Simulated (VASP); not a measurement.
Input of a VASP 6.6.1 run:

The input INCAR:

```
SYSTEM = ZnO
ALGO = Normal ; DIPOL = 0.5 0.5 0.500
EDIFF = 1E-6 ; ENCUT = 520
GGA = CA ; GGA_COMPAT = .False.
IDIPOL = 3 ; ISIF = 2
ISMEAR = 0 ; LASPH = .True.
LCHARG = .False. ; LDIPOL = .True.
LREAL = .False. ; LWAVE = .False.
NBANDS = 16 ; NELM = 120
NELMDL = -8 ; PREC = Accurate
SIGMA = 0.02
```

Contents of KPOINTS:

```
k-points
0
Gamma
  12 12 1
  0 0 0
```

POSCAR

```
ZnO
1.0
    3.2430000000      0.0000000000      0.0000000000
   -1.6215000000      2.8085203845      0.0000000000
    0.0000000000      0.0000000000     28.0000000000
Zn O
1 1
Direct
    0.3333333333      0.6666666667      0.5051071429
    0.6666666667      0.3333333333      0.4948928571
```

Potentials or basis: VASP PAW LDA potentials, release 64 (Zn, O).

Run with:

```console
$ cat potpaw_LDA.64/Zn/POTCAR potpaw_LDA.64/O/POTCAR > POTCAR
$ mpirun -np 1 vasp_std > vasp.out
```

Estimate the band gap on the k mesh.

1.55 eV.

Predict the largest force.

1.070 eV/Å.

Forces in eV/Å, atoms in the order of the input:
```
Zn   0.000  0.000 -1.070
O    0.000  0.000  1.070
```

Cost: the LDA single point behind this (2 atoms in its input) took 96 s of wall time on one MPI rank of Intel Xeon (Emerald Rapids). The host was shared with other jobs.
